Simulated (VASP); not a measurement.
# PbI2 (Cm) in VASP: notebook

PbI2 is run at these levels: PBE; tasks: single point.

Program: VASP 6.6.1. These are calculated values, not measurements. Logs are shortened: lines on timing, memory, paths and dates and some standing lists are left out, and cuts for length are marked.

## (1) The cell of the first run

The structure is monoclinic, space group Cm (No. 8). The conventional cell has a = 7.889 Å, b = 4.555 Å, c = 6.977 Å, α = 90.00°, β = 90.00°, γ = 90.00°. Pb (site symmetry m) has 6 I at 3.19 to 3.23 Å within 4.2 Å. I (site symmetry m) has 3 Pb at 3.19 to 3.23 Å and 2 I at 4.20 Å within 4.2 Å. Within 4.2 Å of I (site symmetry m) lie 3 Pb at 3.21 Å and 2 I at 4.20 Å.

## (2) Single point, PBE

INCAR reads:

```
SYSTEM = PbI2
PREC = Accurate ; ENCUT = 500
EDIFF = 1E-6 ; ISMEAR = 0
SIGMA = 0.01 ; LREAL = .FALSE.
LASPH = .TRUE. ; NELM = 120
ALGO = Normal ; ISIF = 2
LWAVE = .FALSE. ; LCHARG = .FALSE.
GGA = PE ; NBANDS = 21
GGA_COMPAT = .FALSE.
```

KPOINTS reads:

```
Automatic mesh
0
G
  4 4 3
  0 0 0
```

POSCAR reads:

```
PbI2
1.0
    4.5550000000      0.0000000000      0.0000000000
   -2.2775000000      3.9447460000      0.0000000000
    0.0000000000      0.0000000000      6.9770000000
Pb I
1 2
Direct
    0.0000000000      0.0000000000      0.0000000000
    0.3301645615      0.6603291230      0.2650000000
    0.6666666667      0.3333333333      0.7350000000
```

Potentials or basis: VASP PAW PBE potentials, release 64 (Pb_d, I).

On the command line:

```bash
$ cat potpaw_PBE.64/Pb_d/POTCAR potpaw_PBE.64/I/POTCAR > POTCAR
$ mpirun -np 1 vasp_std > vasp.out
```

OUTCAR:

```text
SYSTEM = PbI2
   PREC = Accurate
   ENCUT = 500
   EDIFF = 1E-6
   ISMEAR = 0
   LREAL = .FALSE.
   LASPH = .TRUE.
   NELM = 120
   ISIF = 2
   GGA = PE

 ion  position               nearest neighbor table
   1  0.000  0.000  0.000-   2 3.19   3 3.21   3 3.21   3 3.21   2 3.23   2 3.23
   2  0.330  0.660  0.265-   1 3.19   1 3.23   1 3.23
   3  0.667  0.333  0.735-   1 3.21   1 3.21   1 3.21

  LATTYP: Found a hexagonal cell.
 ALAT       =     4.5550000000
 C/A-ratio  =     1.5317233809

  Lattice vectors:

 A1 = (   4.5550000000,   0.0000000000,   0.0000000000)
 A2 = (  -2.2775000000,   3.9447460000,   0.0000000000)
 A3 = (   0.0000000000,   0.0000000000,   6.9770000000)

Analysis of symmetry for initial positions (statically):
=====================================================================
 Subroutine PRICEL returns:
 Original cell was already a primitive cell.

 Routine SETGRP: Setting up the symmetry group for a
 hexagonal supercell.

 Subroutine GETGRP returns: Found  2 space group operations
 (whereof  2 operations were pure point group operations)
 out of a pool of 24 trial point group operations.

The static configuration has the point symmetry C_1h.

Analysis of symmetry for dynamics (positions and initial velocities):
=====================================================================
 Subroutine PRICEL returns:
 Original cell was already a primitive cell.

 Routine SETGRP: Setting up the symmetry group for a
 hexagonal supercell.

 Subroutine GETGRP returns: Found  2 space group operations
 (whereof  2 operations were pure point group operations)
 out of a pool of 24 trial point group operations.

The dynamic configuration has the point symmetry C_1h.

 Subroutine INISYM returns: Found  2 space group operations
 (whereof  2 operations are pure point group operations),
 and found     1 'primitive' translations

----------------------------------------------------------------------------------------

                                     Primitive cell

  volume of cell :     125.3650

  direct lattice vectors                    reciprocal lattice vectors
     4.555000000  0.000000000  0.000000000     0.219538968  0.126750873  0.000000000
    -2.277500000  3.944746000  0.000000000     0.000000000  0.253501746  0.000000000
     0.000000000  0.000000000  6.977000000     0.000000000  0.000000000  0.143328078

  length of vectors
     4.555000000  4.555000247  6.977000000     0.253501760  0.253501746  0.143328078

  position of ions in fractional coordinates (direct lattice)
     0.000000000  0.000000000  0.000000000
     0.330164561  0.660329123  0.265000000
     0.666666667  0.333333333  0.735000000

  ion indices of the primitive-cell ions
   primitive index   ion index
                 1           1
                 2           2
                 3           3

----------------------------------------------------------------------------------------

 KPOINTS: Automatic mesh

Automatic generation of k-mesh.
 Grid dimensions read from file:
 generate k-points for:    4    4    3

 Generating k-lattice:

  Cartesian coordinates                     Fractional coordinates (reciprocal lattice)
     0.054884742  0.031687718  0.000000000     0.250000000 -0.000000000  0.000000000
     0.000000000  0.063375437  0.000000000     0.000000000  0.250000000  0.000000000
     0.000000000  0.000000000  0.047776026     0.000000000  0.000000000  0.333333333

  Length of vectors
     0.063375440  0.063375437  0.047776026

  Shift w.r.t. Gamma in fractional coordinates (k-lattice)
     0.000000000  0.000000000  0.000000000

 Subroutine IBZKPT returns following result:
 ===========================================

 Found     17 irreducible k-points:

 Following reciprocal coordinates:
            Coordinates               Weight
  0.000000  0.000000  0.000000      1.000000
  0.250000 -0.000000  0.000000      4.000000
  0.000000  0.250000  0.000000      2.000000
  0.500000 -0.000000  0.000000      2.000000
  0.000000  0.500000  0.000000      1.000000
  0.250000  0.250000  0.000000      4.000000
[... 9 lines left out ...]
  0.500000  0.250000  0.333333      4.000000
 -0.250000 -0.250000  0.333333      4.000000
   k-points           NKPTS =     17   k-points in BZ     NKDIM =     17   number of bands    NBANDS=     21
   number of dos      NEDOS =    301   number of ions     NIONS =      3
   total plane-waves  NPLWV =  69984
   dimension x,y,z NGX =    36 NGY =   36 NGZ =   54
   dimension x,y,z NGXF=    72 NGYF=   72 NGZF=  108
   ions per type =               1   2
   NGX,Y,Z   is equivalent  to a cutoff of  13.14, 13.14, 12.87 a.u.
   NGXF,Y,Z  is equivalent  to a cutoff of  26.28, 26.28, 25.73 a.u.
 SYSTEM =  PbI2
   PREC   = accura    normal or accurate (medium, high low for compatibility)
   ISTART =      0    job   : 0-new  1-cont  2-samecut
   ICHARG =      2    charge: 1-file 2-atom 10-const
   ISPIN  =      1    spin polarized calculation?
   LNONCOLLINEAR =      F non collinear calculations
   LSORBIT =      F    spin-orbit coupling
   LASPH  =      T    aspherical Exc in radial PAW
   ENCUT  =  500.0 eV  36.75 Ry    6.06 a.u.   8.30  8.30 12.72*2*pi/ulx,y,z
   NELM   =    120;   NELMIN=  2; NELMDL= -5     # of ELM steps
   EDIFF  = 0.1E-05   stopping-criterion for ELM
   LREAL  =      F    real-space projection
   EDIFFG = 0.1E-04   stopping-criterion for IOM
   NSW    =      0    number of steps for IOM
   IBRION =     -1    ionic relax: 0-MD 1-quasi-New 2-CG
   NFREE  =      0    steps in history (QN), initial steepest desc. (CG)
   ISIF   =      2    stress and relaxation
   ISYM   =      2    0-nonsym 1-usesym 2-fastsym
   POTIM  = 0.5000    time-step for ionic-motion
   TEBEG  =    0.0;   TEEND  =   0.0 temperature during run
   PSTRESS=    0.0 pullay stress
   NELECT =      28.0000    total number of electrons
   NUPDOWN=      -1.0000    fix difference up-down
   EMIN   =  10.00;   EMAX   =-10.00  energy-range for DOS
   EFERMI =   0.00;   METHOD = LEGACY
   ISMEAR =     0;   SIGMA  =   0.01  broadening in eV -4-tet -1-fermi 0-gaus
   EFERMI_NEDOS =   21; number of points for ismear=-14 and -15
   IALGO  =     38    algorithm
   IMIX   =      4    mixing-type and parameters
     AMIX     =   0.40;   BMIX     =  1.00
     AMIX_MAG =   1.60;   BMIX_MAG =  1.00
  volume/ion in A,a.u.               =      41.79       282.00
  Fermi-wavevector in a.u.,A,eV,Ry     =   0.993273  1.877014 13.423399  0.986592
  Thomas-Fermi vector in A             =   2.125144
   LORBIT       =      0    0 simple, 1 ext, 2 COOP (PROOUT), +10 PAW based schemes
   GGA     = PE    functional components
   LHFCALC =     F    Hartree Fock is set to
   AEXX    =    0.0000 exact exchange contribution
   IVDW    =     0    specifies the selected vdW correction
   LEPSILON=     F    determine dielectric tensor
   LRPA    =     F    only Hartree local field effects (RPA)
 non-spin polarized calculation
 Gauss-broadening in eV      SIGMA  =   0.01
  energy-cutoff  :      500.00
  volume of cell :      125.36
 maximum number of plane-waves:      3199
 NGX is ok and might be reduce to    36
   NGX = 17   NGY = 17   NGZ = 25

 number of electron      27.9999999 magnetization

 Free energy of the ion-electron system (eV)
  ---------------------------------------------------
  ext. energy  EPLUGINS =         0.00000000
  ---------------------------------------------------
  free energy    TOTEN  =        -8.54555720 eV

  energy without entropy =       -8.54555720  energy(sigma->0) =       -8.54555720

 E-fermi :   2.6035     XC(G=0):  -8.1284

 val. band max:        2.5580647340   @ k =   0.0000   0.0000   0.3333
 cond. band min:       4.9592998017   @ k =   0.0000   0.0000   0.3333
 fundamental gap:      2.4012350677
 Fermi energy:         2.6035017591

 k-point     1 :       0.0000    0.0000    0.0000
  band No.  band energies     occupation
      1     -13.4356      2.00000
      2     -13.4349      2.00000
      3     -13.4221      2.00000
      4     -13.4131      2.00000
      5     -13.4127      2.00000
      6      -9.5429      2.00000
[... 13 lines left out ...]
     20      10.5308      0.00000
     21      10.5805      0.00000

 k-point     2 :       0.2500   -0.0000    0.0000
  band No.  band energies     occupation
      1     -13.4564      2.00000
      2     -13.4303      2.00000
      3     -13.4185      2.00000
      4     -13.4133      2.00000
      5     -13.4082      2.00000
      6      -9.2771      2.00000
[... 13 lines left out ...]
     20      10.5497      0.00000
     21      10.9142      0.00000

 k-point     3 :       0.0000    0.2500    0.0000
  band No.  band energies     occupation
      1     -13.4561      2.00000
      2     -13.4310      2.00000
      3     -13.4201      2.00000
      4     -13.4119      2.00000
      5     -13.4078      2.00000
      6      -9.2773      2.00000
[... 13 lines left out ...]
     20      10.5674      0.00000
     21      10.9036      0.00000

 k-point     4 :       0.5000   -0.0000    0.0000
  band No.  band energies     occupation
      1     -13.4781      2.00000
      2     -13.4292      2.00000
      3     -13.4212      2.00000
      4     -13.4064      2.00000
      5     -13.3999      2.00000
      6      -8.8825      2.00000
[... 13 lines left out ...]
     20      11.6579      0.00000
     21      12.5335      0.00000

 k-point     5 :       0.0000    0.5000    0.0000
  band No.  band energies     occupation
      1     -13.4781      2.00000
      2     -13.4298      2.00000
      3     -13.4228      2.00000
      4     -13.4050      2.00000
      5     -13.3995      2.00000
      6      -8.8894      2.00000
[... 13 lines left out ...]
     20      11.6656      0.00000
     21      12.5299      0.00000
[... 214 lines left out ...]
     20      11.2815      0.00000
     21      11.4556      0.00000

 k-point    15 :       0.2500    0.2500    0.3333
  band No.  band energies     occupation
      1     -13.4653      2.00000
      2     -13.4412      2.00000
      3     -13.4146      2.00000
      4     -13.4120      2.00000
      5     -13.4024      2.00000
      6      -8.8569      2.00000
[... 13 lines left out ...]
     20      10.6807      0.00000
     21      10.8583      0.00000

 k-point    16 :       0.5000    0.2500    0.3333
  band No.  band energies     occupation
      1     -13.4650      2.00000
      2     -13.4412      2.00000
      3     -13.4137      2.00000
      4     -13.4112      2.00000
      5     -13.4042      2.00000
      6      -8.8560      2.00000
[... 13 lines left out ...]
     20      10.6717      0.00000
     21      10.8837      0.00000

 k-point    17 :      -0.2500   -0.2500    0.3333
  band No.  band energies     occupation
      1     -13.4653      2.00000
      2     -13.4412      2.00000
      3     -13.4146      2.00000
      4     -13.4120      2.00000
      5     -13.4024      2.00000
      6      -8.8561      2.00000
[... 13 lines left out ...]
     20      10.6962      0.00000
     21      10.8776      0.00000

------------------------ aborting loop because EDIFF is reached ----------------------------------------

  FORCE on cell =-STRESS in cart. coord.  units (eV):
  Direction    XX          YY          ZZ          XY          YZ          ZX
  --------------------------------------------------------------------------------------
  -------------------------------------------------------------------------------------
  Total        1.3426768      1.4867270      1.4643482      0.0000000      0.1234293      0.0000000
  in kB       17.1595514     19.0005277     18.7145247      0.0000000      1.5774393      0.0000000
  external PRESSURE =      18.2915346 kB  Pullay stress =       0.0000000 kB

 VOLUME and BASIS-vectors are now :
 -----------------------------------------------------------------------------
  energy-cutoff  :      500.00
  volume of cell :      125.36
      direct lattice vectors                 reciprocal lattice vectors
     4.555000000  0.000000000  0.000000000     0.219538968  0.126750873  0.000000000
    -2.277500000  3.944746000  0.000000000     0.000000000  0.253501746  0.000000000
     0.000000000  0.000000000  6.977000000     0.000000000  0.000000000  0.143328078

 POSITION                                       TOTAL-FORCE (eV/Angst)
 -----------------------------------------------------------------------------------
      0.00000      0.00000      0.00000        -0.000000     -0.023348     -0.001377
      0.00000      2.60483      1.84891        -0.000000      0.049223      0.179867
      2.27750      1.31492      5.12809         0.000000     -0.025875     -0.178490
 -----------------------------------------------------------------------------------
    total drift:                               -0.000000      0.000045      0.000035

  FREE ENERGIE OF THE ION-ELECTRON SYSTEM (eV)
  ---------------------------------------------------
  free  energy   TOTEN  =        -8.5455571990 eV

  energy  without entropy=       -8.5455571990  energy(sigma->0) =       -8.54555720
```

Wall time 66 s (1 thread of AMD EPYC 7R43 (Zen 3), shared host); peak memory 0.21 GiB.

Results:

```yaml
Free_energy: -8.5456 eV
Pressure: 1.8 GPa
Largest_force: 0.186 eV/Å
Band_gap_on_the_k_mesh: 2.40 eV, direct
```

Forces in eV/Å, atoms in the order of the input:
```
Pb   0.000 -0.023 -0.001
I    0.000  0.049  0.180
I    0.000 -0.026 -0.178
```

Caveat: spin-orbit coupling is left out, which moves the levels of the heavy elements; this functional lacks dispersion, which binds the layers, so the pressure and a relaxed spacing across them are unreliable. A k mesh can miss the band edges.

## (3) Single point, PBE

INCAR reads:

```
SYSTEM = PbI2
ALGO     = Normal         ! electronic algorithm
EDIFF    = 1E-6           ! SCF threshold, eV
ENCUT    = 500            ! plane-wave cutoff, eV
GGA      = PE             ! functional
GGA_COMPAT= .FALSE.      
ISIF     = 2              ! what is computed and relaxed
ISMEAR   = 0              ! smearing method
LASPH    = .TRUE.         ! aspherical terms in the spheres
LCHARG   = .FALSE.        ! write CHGCAR
LREAL    = .FALSE.        ! projectors in reciprocal space
LWAVE    = .FALSE.        ! write WAVECAR
NBANDS   = 21             ! bands
NELM     = 120            ! most SCF steps
PREC     = Accurate       ! precision mode
SIGMA    = 0.01           ! smearing width, eV
```

KPOINTS reads:

```
k-points
0
G
  4 4 3
  0 0 0
```

POSCAR, as its differences from that of step 2:

```diff
@@ -9,3 +9,3 @@
     0.0000000000      0.0000000000      0.0000000000
-    0.3301645615      0.6603291230      0.2650000000
+    0.3365021052      0.6730042103      0.2650000000
     0.6666666667      0.3333333333      0.7350000000
```

Potentials or basis: VASP PAW PBE potentials, release 64 (Pb_d, I).

On the command line:

```bash
$ cat potpaw_PBE.64/Pb_d/POTCAR potpaw_PBE.64/I/POTCAR > POTCAR
$ mpirun -np 1 vasp_std > vasp.out
```

It took 76 s on 1 thread of AMD EPYC 7R43 (Zen 3), shared host; peak memory 0.21 GiB.

The run converged. Its results:

| Property | Result |
| --- | --- |
| Free energy | -8.5456 eV |
| Pressure | 1.8 GPa |
| Largest force | 0.186 eV/Å |
| Band gap on the k mesh | 2.40 eV, direct |

Forces on the atoms (eV/Å):
```
Pb   0.000  0.022 -0.001
I    0.000 -0.047  0.180
I    0.000  0.025 -0.178
```

Stress tensor (GPa, compression positive):
```
 1.90  0.00  0.00
 0.00  1.72 -0.15
 0.00 -0.15  1.87
```

Levels at points of the mesh, in eV from the valence-band top:
| k point | band 12 | band 13 | band 14 | band 15 | band 16 | band 17 |
| --- | --- | --- | --- | --- | --- | --- |
| (0.00, 0.00, 0.00) | -0.81 | -0.80 | -0.58 | 2.58 | 3.46 | 3.50 |
| (0.50, 0.00, 0.00) | -1.43 | -0.65 | -0.26 | 2.99 | 3.82 | 4.89 |
| (0.00, 0.50, 0.00) | -1.47 | -0.66 | -0.26 | 2.99 | 3.83 | 4.85 |

Caveat: spin-orbit coupling is left out, which moves the levels of the heavy elements; this functional lacks dispersion, which binds the layers, so the pressure and a relaxed spacing across them are unreliable.

## (4) Single point, PBE

INCAR reads:

```
ALGO     = Normal         # electronic algorithm
EDIFF    = 1E-6           # SCF threshold, eV
ENCUT    = 500            # plane-wave cutoff, eV
GGA      = PE             # functional
GGA_COMPAT= False        
ISIF     = 2              # what is computed and relaxed
ISMEAR   = 0              # smearing method
LASPH    = True           # aspherical terms in the spheres
LCHARG   = True           # write CHGCAR
LELF     = True           # ELF
LREAL    = False          # projectors in reciprocal space
LVHAR    = True         
LWAVE    = False          # write WAVECAR
NBANDS   = 21             # bands
NELM     = 120            # most SCF steps
PREC     = Accurate       # precision mode
SIGMA    = 0.01           # smearing width, eV
```

KPOINTS reads:

```
k-points
0
Gamma
  4 4 3
```

POSCAR, as its differences from that of step 3:

```diff
@@ -9,3 +9,3 @@
     0.0000000000      0.0000000000      0.0000000000
-    0.3365021052      0.6730042103      0.2650000000
+    0.3396708770      0.6793417540      0.2650000000
     0.6666666667      0.3333333333      0.7350000000
```

Potentials or basis: VASP PAW PBE potentials, release 64 (Pb_d, I).

On the command line:

```bash
$ cat potpaw_PBE.64/Pb_d/POTCAR potpaw_PBE.64/I/POTCAR > POTCAR
$ mpirun -np 1 vasp_std > vasp.out
```

OUTCAR:

```text
EDIFF = 1E-6
   ENCUT = 500
   GGA = PE
   ISIF = 2
   ISMEAR = 0
   LASPH = True
   LREAL = False
   NELM = 120
   PREC = Accurate

 ion  position               nearest neighbor table
   1  0.000  0.000  0.000-   2 3.19   2 3.19   3 3.21   3 3.21   3 3.21   2 3.26
   2  0.340  0.679  0.265-   1 3.19   1 3.19   1 3.26
   3  0.667  0.333  0.735-   1 3.21   1 3.21   1 3.21

  LATTYP: Found a hexagonal cell.
[... 593 lines left out ...]
------------------------ aborting loop because EDIFF is reached ----------------------------------------

  FORCE on cell =-STRESS in cart. coord.  units (eV):
  Direction    XX          YY          ZZ          XY          YZ          ZX
  --------------------------------------------------------------------------------------
  -------------------------------------------------------------------------------------
  Total        1.5594638      1.2801538      1.4736412      0.0000000     -0.2324034      0.0000000
  in kB       19.9301111     16.3605004     18.8332892      0.0000000     -2.9701405      0.0000000
  external PRESSURE =      18.3746336 kB  Pullay stress =       0.0000000 kB

 VOLUME and BASIS-vectors are now :
 -----------------------------------------------------------------------------
  energy-cutoff  :      500.00
  volume of cell :      125.36
      direct lattice vectors                 reciprocal lattice vectors
     4.555000000  0.000000000  0.000000000     0.219538968  0.126750873  0.000000000
    -2.277500000  3.944746000  0.000000000     0.000000000  0.253501746  0.000000000
     0.000000000  0.000000000  6.977000000     0.000000000  0.000000000  0.143328078

 POSITION                                       TOTAL-FORCE (eV/Angst)
 -----------------------------------------------------------------------------------
      0.00000      0.00000      0.00000         0.000000      0.042188     -0.005229
      0.00000      2.67983      1.84891        -0.000000     -0.092697      0.183829
      2.27750      1.31492      5.12809        -0.000000      0.050509     -0.178599
 -----------------------------------------------------------------------------------
    total drift:                               -0.000000      0.000014      0.000032

  FREE ENERGIE OF THE ION-ELECTRON SYSTEM (eV)
  ---------------------------------------------------
  free  energy   TOTEN  =        -8.5438196339 eV

  energy  without entropy=       -8.5438196339  energy(sigma->0) =       -8.54381963
```

Run time: 74 s. Hardware: 1 thread of AMD EPYC 7R43 (Zen 3), shared host; peak memory 0.21 GiB.

What came out:

| Item | Value |
| --- | --- |
| Free energy | -8.5438 eV |
| Pressure | 1.8 GPa |
| Largest force | 0.206 eV/Å |
| Band gap on the k mesh | 2.40 eV, direct |

Forces in eV/Å, atoms in the order of the input:
```
Pb   0.000  0.042 -0.005
I    0.000 -0.093  0.184
I    0.000  0.051 -0.179
```

Caveat: spin-orbit coupling is left out, which moves the levels of the heavy elements; this functional lacks dispersion, which binds the layers, so the pressure and a relaxed spacing across them are unreliable. A hybrid or GW would open this gap; PBE tends to underestimate it.
